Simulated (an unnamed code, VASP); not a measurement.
# Two plane-wave programs on TaAs

INCAR

```
SYSTEM = TaAs
PREC = Accurate ; ENCUT = 500
EDIFF = 1E-6 ; ISMEAR = 0
SIGMA = 0.05 ; LREAL = .False.
LASPH = .True. ; NELM = 120
ALGO = Normal ; ISIF = 2
LWAVE = .False. ; LCHARG = .False.
GGA = PE ; NBANDS = 15
GGA_COMPAT = .False.
```

Contents of KPOINTS:

```
Automatic mesh
0
Gamma
  12 12 12
  0 0 0
```

File POSCAR:

```
TaAs
1.0
    0.0000000000      2.6328750318      2.6328750318
    2.6328750318      0.0000000000      2.6328750318
    2.6328750318      2.6328750318      0.0000000000
Ta As
1 1
Direct
    0.5000000000      0.5000000000      0.5000000000
    0.0000000000      0.0000000000      0.0000000000
```

Input for the unnamed code:

```yaml
crystal:
  lattice:
    - [0.0, 2.6328750318, 2.6328750318]
    - [2.6328750318, 0.0, 2.6328750318]
    - [2.6328750318, 2.6328750318, 0.0]
  atoms:
    - { symbol: Ta, position: [0.5, 0.5, 0.5] }
    - { symbol: As, position: [0.0, 0.0, 0.0] }
basis:
  ecutwfc: 420
  ecutrho_ratio: 4
kpoints:
  mp_grid: { grid: [12, 12, 12] }
hamiltonian:
  xc: pbe
scf:
  occupations: { method: gaussian, width: 0.05 }
output:
  forces: true
  stress: true
  eigenvalues: true
```

Alike in both runs: task single point; functional PBE; k mesh 12 × 12 × 12; occupations gaussian, width 0.05 eV; no spin polarisation.

|  | VASP | unnamed code |
| --- | --- | --- |
| version | VASP 6.6.1 | unnamed code |
| potentials or method | VASP PAW PBE potentials, release 64 (Ta_pv, As) | scalar-relativistic, plane waves, PAW |
| plane-wave cutoff (eV) | 500 | 420 |
| valence electrons in the cell | 16 | 28 |

The unnamed code gave:

| Item | Value |
| --- | --- |
| gap on the k mesh at the Fermi level (eV) | none |
| pressure (GPa) | 0.0 |

Question: What did VASP give for the same quantities?

Answer: gap on the k mesh at the Fermi level (eV): none; pressure (GPa): 0.4.

A gap of «none» marks a metal or a gap that the smearing closes. VASP's potentials hold 16 valence electrons a cell and the unnamed code's 28, so a difference there can come from the potentials and not from the codes.

Neither program's run includes spin-orbit coupling.

Time and hardware:

- unnamed code: 1.9 s of wall time on 2 threads of an Arm Neoverse V2, started by `dft run input.yaml --threads 2 --pin off --max-ram 2662MiB --backend cpu --events-out ev --progress --plain --runs-dir out`.

Each time is that of a single run on a host shared with other jobs, which can slow it. A time includes anything else that the run computed. The unnamed code was a development build.
